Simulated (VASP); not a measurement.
A run of VASP 6.6.1 is set up as follows.

INCAR

```
  ALGO = Normal
  EDIFF = 1E-8
  ENCUT = 600
  GGA = PS
  IBRION = 6
  ISIF = 3
  ISMEAR = 0
  LASPH = True
  LCHARG = False
  LREAL = False
  LWAVE = False
  NBANDS = 14
  NELM = 80
  NFREE = 2
  NSW = 1
  POTIM = 0.015
  PREC = Accurate
  SIGMA = 0.01
```

KPOINTS

```
k-points
0
Gamma
  8 8 8
```

The input POSCAR:

```
NaCl
1.0
    0.0000000000      2.6935136795      2.6935136795
    2.6935136795      0.0000000000      2.6935136795
    2.6935136795      2.6935136795      0.0000000000
Na Cl
1 1
Direct
    0.0000000000      0.0000000000      0.0000000000
    0.5000000000      0.5000000000      0.5000000000
```

Potentials or basis: VASP PAW PBE potentials, release 64 (Na_pv, Cl).

The run is started by

```console
$ cat potpaw_PBE.64/Na_pv/POTCAR potpaw_PBE.64/Cl/POTCAR > POTCAR
$ mpirun -np 1 vasp_std > vasp.out
```

(1) Estimate the elastic constants C11, C12, C44.

(2) What does it give for the Voigt bulk modulus?

(3) Estimate the highest phonon frequency at Γ, LO-TO splitting left out.

Results:

(1) 98, 17, 12 GPa.

(2) 44 GPa.

(3) 219 cm⁻¹.

On the elastic constants: the cell is under a pressure of 4.1 GPa, the mean of the first three numbers on OUTCAR's first "in kB" line. By the convention of its IBRION = 6 tables, VASP leaves the pressure out of the nine constants of the upper-left block (C11, C12, …, C33). The slopes of stress against strain, which give the moduli and decide stability, include it. So 4.1 GPa was added to those nine, and the others, such as C44, are unchanged. That makes C11 98 GPa in place of 94, and the Voigt bulk modulus 44 GPa in place of 40.

Caveat: the cell is under stress, which shifts elastic constants; the PAW data sets were made with another functional, which shifts forces and pressure a little.

Run time: the PBEsol elastic-constant run behind this (2 atoms in its input) took 4.6 min of wall time on one MPI rank of AMD EPYC 9R45 (Zen 5). The host was shared, so the time is rough.
